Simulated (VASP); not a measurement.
Wanted: the native input for a VASP 6.6.1 run.

```yaml
Task: single point
Functional: PBE
Dispersion: D3(BJ)
Potentials_or_basis: VASP PAW PBE potentials, release 64 (Al)
Cutoff: 500 eV
k_mesh: 18 × 18 × 10
Occupations: fermi-dirac, width 0.4 eV
Spin: no spin polarisation
Dipole_correction: no
Further_INCAR_settings: ALGO = Normal; EDIFF = 1e-06; NBANDS = 10
```

The structure of Al lies in POSCAR:

```
Al
1.0
    2.8124553515      0.0000000000      0.0000000000
   -1.4062276757      2.4356577814      0.0000000000
    0.0000000000      0.0000000000      4.8668500000
Al
2
Direct
    0.6666666667      0.3333333333      0.7500000000
    0.3333333333      0.6666666667      0.2500000000
```

This isn't the form of Al at room conditions, which is fcc.

The input as run:

INCAR

```
  PREC = Accurate
  ENCUT = 500
  EDIFF = 1E-6
  ISMEAR = -1
  SIGMA = 0.4
  LREAL = F
  LASPH = T
  NELM = 120
  ALGO = Normal
  ISIF = 2
  LWAVE = F
  LCHARG = F
  GGA = PE
  IVDW = 12
  NBANDS = 10
  GGA_COMPAT = F
```

KPOINTS

```
regular mesh
0
Gamma
  18 18 10
```

Potentials or basis: VASP PAW PBE potentials, release 64 (Al).

Run with:

```console
$ cat potpaw_PBE.64/Al/POTCAR > POTCAR
$ mpirun -np 1 vasp_std > vasp.out
```

Results of the run:

* Pressure: -2.5 GPa
* Band gap on the k mesh: zero (bands 3 and 4 overlap by 6.77 eV)
* Dispersion energy per atom: -0.333 eV

Caveat: so wide a smearing shifts energies and pressures.

Run time: 25 s on 1 thread of Intel(R) Xeon(R) Platinum 8375C CPU @ 2.90GHz (Ice Lake), on a shared host, peak memory 0.19 GiB.
